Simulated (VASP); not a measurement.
# TiCo (P1) in VASP: single point with PBE

Aim: the single point of TiCo with PBE.

Everything below comes from runs of VASP 6.6.1. Logs are shortened: lines on timing, memory, paths and dates and some standing lists are left out, and cuts for length are marked.

## 1. The cell of the first run

The typed cell holds 2 atoms: a = 2.997 Å, b = 3.025 Å, c = 2.994 Å, α = 89.84°, β = 90.87°, γ = 89.40°.

## 2. Single point, PBE, collinear spin, ferromagnetic start

File INCAR:

```
SYSTEM = TiCo
ALGO = Normal
EDIFF = 1E-6
ENCUT = 600
GGA = PE
GGA_COMPAT = .False.
ISIF = 2
ISMEAR = -1
ISPIN = 2
LASPH = .True.
LCHARG = .True.
LELF = .True.
LMAXMIX = 4
LORBIT = 11
LREAL = .False.
LVHAR = .True.
LWAVE = .False.
MAGMOM = 0.8 0
NBANDS = 22
NELM = 200
PREC = Accurate
SIGMA = 0.05
```

File KPOINTS:

```
k-points
0
Gamma
  7 7 7
  0 0 0
```

File POSCAR:

```
TiCo
1.0
    2.9967450000      0.0158840000     -0.0227320000
    0.0158840000      3.0247580000      0.0042830000
   -0.0227320000      0.0042830000      2.9940670000
Co Ti
1 1
Direct
    0.9812120000      0.9927280000      0.0046810000
    0.4808630000      0.4869530000      0.5167210000
```

Potentials or basis: VASP PAW PBE potentials, release 64 (Co, Ti_sv).

The run is started by

```bash
$ cat potpaw_PBE.64/Co/POTCAR potpaw_PBE.64/Ti_sv/POTCAR > POTCAR
$ mpirun -np 1 vasp_std > vasp.out
```

OUTCAR:

```text
SYSTEM = TiCo
   EDIFF = 1E-6
   ENCUT = 600
   GGA = PE
   ISIF = 2
   ISMEAR = -1
   ISPIN = 2
   LASPH = .True.
   LORBIT = 11
   LREAL = .False.
   NELM = 200
   PREC = Accurate

 ion  position               nearest neighbor table
   1  0.981  0.993  0.005-   2 2.55   2 2.59   2 2.59   2 2.60   2 2.61   2 2.61   2 2.62   2 2.65

   2  0.481  0.487  0.517-   1 2.55   1 2.59   1 2.59   1 2.60   1 2.61   1 2.61   1 2.62   1 2.65

  LATTYP: Found a triclinic cell.
 ALAT       =     2.9941563567
 B/A-ratio  =     1.4194735450
 C/A-ratio  =     1.7427311114
 COS(alpha) =     0.0021284920
 COS(beta)  =     0.5841510448
 COS(gamma) =     0.7024891704

  Lattice vectors:

 A1 = (   0.0227320000,  -0.0042830000,  -2.9940670000)
 A2 = (   0.0386160000,   3.0204750000,  -2.9897840000)
 A3 = (   3.0035930000,  -3.0131570000,  -3.0210820000)

Analysis of symmetry for initial positions (statically):
=====================================================================
 Subroutine PRICEL returns:
 Original cell was already a primitive cell.

 Routine SETGRP: Setting up the symmetry group for a
 triclinic supercell.

 Subroutine GETGRP returns: Found  1 space group operations
 (whereof  1 operations were pure point group operations)
 out of a pool of  2 trial point group operations.

The static configuration has the point symmetry C_1 .

Analysis of symmetry for dynamics (positions and initial velocities):
=====================================================================
 Subroutine PRICEL returns:
 Original cell was already a primitive cell.

 Routine SETGRP: Setting up the symmetry group for a
 triclinic supercell.

 Subroutine GETGRP returns: Found  1 space group operations
 (whereof  1 operations were pure point group operations)
 out of a pool of  2 trial point group operations.

The dynamic configuration has the point symmetry C_1 .

Analysis of structural, dynamic, and magnetic symmetry:
=====================================================================
 Subroutine PRICEL returns:
 Original cell was already a primitive cell.

 Routine SETGRP: Setting up the symmetry group for a
 triclinic supercell.

 Subroutine GETGRP returns: Found  1 space group operations
 (whereof  1 operations were pure point group operations)
 out of a pool of  2 trial point group operations.

The overall configuration has the point symmetry C_1 .

 Subroutine INISYM returns: Found  1 space group operations
 (whereof  1 operations are pure point group operations),
 and found     1 'primitive' translations

[... 108 lines left out ...]
   EFERMI =   0.00;   METHOD = LEGACY
   ISMEAR =    -1;   SIGMA  =   0.05  broadening in eV -4-tet -1-fermi 0-gaus
   EFERMI_NEDOS =   21; number of points for ismear=-14 and -15
   IALGO  =     38    algorithm
   IMIX   =      4    mixing-type and parameters
     AMIX     =   0.40;   BMIX     =  1.00
     AMIX_MAG =   1.60;   BMIX_MAG =  1.00
  volume/ion in A,a.u.               =      13.57        91.57
  Fermi-wavevector in a.u.,A,eV,Ry     =   1.503003  2.840265 30.735822  2.259019
  Thomas-Fermi vector in A             =   2.614170
   LORBIT       =     11    0 simple, 1 ext, 2 COOP (PROOUT), +10 PAW based schemes
   GGA     = PE    functional components
   LHFCALC =     F    Hartree Fock is set to
   AEXX    =    0.0000 exact exchange contribution
   IVDW    =     0    specifies the selected vdW correction
   LEPSILON=     F    determine dielectric tensor
   LRPA    =     F    only Hartree local field effects (RPA)
 spin polarized calculation
  energy-cutoff  :      600.00
  volume of cell :       27.14
 maximum number of plane-waves:       924
   NGX = 11   NGY = 13   NGZ = 11

 number of electron      20.9999997 magnetization       0.8333377

 Free energy of the ion-electron system (eV)
  ---------------------------------------------------
  ext. energy  EPLUGINS =         0.00000000
  ---------------------------------------------------
  free energy    TOTEN  =       -15.68129188 eV

  energy without entropy =      -15.67121264  energy(sigma->0) =      -15.67625226

 E-fermi :   9.6773     XC(G=0): -12.4734

 val. band max:        9.6772993714   @ k =  -0.4286  -0.4286   0.1429
 cond. band min:       9.6868481181   @ k =   0.4286   0.4286   0.1429
 fundamental gap:      0.0095487466
 Fermi energy:         9.6773414860

 spin component 1

 k-point     1 :       0.0000    0.0000    0.0000
  band No.  band energies     occupation
      1     -47.4938      1.00000
      2     -23.6000      1.00000
      3     -23.5901      1.00000
      4     -23.5848      1.00000
      5       2.0878      1.00000
      6       5.5890      1.00000
[... 589 lines left out ...]
     21      26.6242      0.00000
     22      28.3234      0.00000

 [... further k-points ...]

 spin component 2

 k-point     1 :       0.0000    0.0000    0.0000
  band No.  band energies     occupation
      1     -47.5337      1.00000
      2     -23.6439      1.00000
      3     -23.6312      1.00000
      4     -23.6226      1.00000
      5       2.0640      1.00000
      6       6.2565      1.00000
[... 589 lines left out ...]
     21      26.5082      0.00000
     22      28.3465      0.00000

 [... further k-points ...]
[... 5 lines left out ...]
  --------------------------------------------------------------------------------------
  -------------------------------------------------------------------------------------
  Total       -0.5821102     -0.8628998     -0.5559775     -0.1092770     -0.0350212      0.1514471
  in kB      -34.3678106    -50.9456438    -32.8249354     -6.4517161     -2.0676509      8.9414432
  external PRESSURE =     -39.3794633 kB  Pullay stress =       0.0000000 kB

 VOLUME and BASIS-vectors are now :
 -----------------------------------------------------------------------------
  energy-cutoff  :      600.00
  volume of cell :       27.14
      direct lattice vectors                 reciprocal lattice vectors
     2.996745000  0.015884000 -0.022732000     0.333723940 -0.001756086  0.002536261
     0.015884000  3.024758000  0.004283000    -0.001756086  0.330614871 -0.000486276
    -0.022732000  0.004283000  2.994067000     0.002536261 -0.000486276  0.334013814

 POSITION                                       TOTAL-FORCE (eV/Angst)
 -----------------------------------------------------------------------------------
      2.95610      3.01837     -0.00404         0.000109     -0.082838      0.171291
      1.43701      1.48277      1.53825        -0.000109      0.082838     -0.171291
 -----------------------------------------------------------------------------------
    total drift:                                0.000101     -0.000038     -0.000051

  FREE ENERGIE OF THE ION-ELECTRON SYSTEM (eV)
  ---------------------------------------------------
  free  energy   TOTEN  =       -15.6812918754 eV

  energy  without entropy=      -15.6712126392  energy(sigma->0) =      -15.67625226

 total charge

# of ion       s       p       d       tot
------------------------------------------
    1        0.519   0.448   7.291   8.258
    2        2.243   6.174   1.843  10.259
--------------------------------------------------
tot          2.762   6.622   9.133  18.517

 magnetization (x)

# of ion       s       p       d       tot
------------------------------------------
    1        0.027  -0.006   0.934   0.955
    2       -0.003  -0.014  -0.044  -0.061
--------------------------------------------------
tot          0.024  -0.020   0.890   0.894
```

stdout:

```text
POSCAR found type information on POSCAR CoTi
 POSCAR found :  2 types and       2 ions
 scaLAPACK will be used
 LDA part: xc-table for (Slater+PW92), standard interpolation
 POSCAR, INCAR and KPOINTS ok, starting setup
 FFT: planning ... GRIDC
 FFT: planning ... GRID_SOFT
 FFT: planning ... GRID
 WAVECAR not read
 entering main loop
```

Run time: 3.5 min. Hardware: 1 thread of Oxide Virtual Turin-like, shared host; peak memory 0.27 GiB.

Results:

```yaml
Free_energy: -15.6813 eV
Pressure: -3.9 GPa
Largest_force: 0.190 eV/Å
Net_moment: 0.83 μB per cell
Site_moments: Co +0.95; Ti -0.06 μB
Valence_electrons_inside_the_program's_atomic_spheres: Co 8.26; Ti 10.26
```

Forces in eV/Å, atoms in the order of the input:
```
Co   0.000 -0.083  0.171
Ti   0.000  0.083 -0.171
```

Levels at points of the mesh, in eV from the Fermi level:
Spin up:
| k point | band 7 | band 8 | band 9 | band 10 | band 11 | band 12 | band 13 | band 14 | band 15 | band 16 |
| --- | --- | --- | --- | --- | --- | --- | --- | --- | --- | --- |
| (0.00, 0.00, 0.00) | -4.06 | -1.91 | -1.82 | -1.79 | 0.44 | 0.50 | 2.57 | 2.60 | 2.64 | 8.59 |
Spin down:
| k point | band 7 | band 8 | band 9 | band 10 | band 11 | band 12 | band 13 | band 14 |
| --- | --- | --- | --- | --- | --- | --- | --- | --- |
| (0.00, 0.00, 0.00) | -3.39 | -1.36 | -1.26 | -1.23 | 0.97 | 1.04 | 2.64 | 2.68 |

Caveat: the cell stands under tension.
